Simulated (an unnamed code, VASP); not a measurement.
**Two plane-wave programs on TaN**

```
Ta N
1.0
    -1.47510   -2.55495   -2.89776
    -1.47510    2.55495   -2.89776
     2.95020    0.00000   -2.89776
Ta N
3 3
Direct
  0.16667 0.50000 0.83333
  0.83333 0.16667 0.50000
  0.50000 0.83333 0.16667
  0.00000 0.66667 0.33333
  0.66667 0.33333 0.00000
  0.33333 0.00000 0.66667
```

Alike in both runs: functional PBE; k mesh 9 × 9 × 9; occupations gaussian, width 0.1 eV; no spin polarisation.

The unnamed code relaxed the structure, and its values are those at the end. VASP's run is a single point on that final structure, the one shown.

|  | VASP | unnamed code |
| --- | --- | --- |
| version | VASP 6.6.1 | unnamed code |
| potentials or method | VASP PAW PBE potentials, release 64 (Ta_pv, N) | scalar-relativistic, plane waves, PAW |
| plane-wave cutoff (eV) | 520 | 420 |
| valence electrons in the cell | 48 | 54 |

|  | VASP | unnamed code | unnamed code less VASP |
| --- | --- | --- | --- |
| gap on the k mesh at the Fermi level (eV) | none | none | - |
| pressure (GPa) | 0.6 | 0.0 | -0.65 |

A gap of «none» marks a metal or a gap that the smearing closes. The functional is the same, so the differences come from potentials, cutoffs and numerics. VASP's potentials hold 48 valence electrons a cell and the unnamed code's 54, so a difference there can come from the potentials and not from the codes.

Spin-orbit coupling is off throughout.
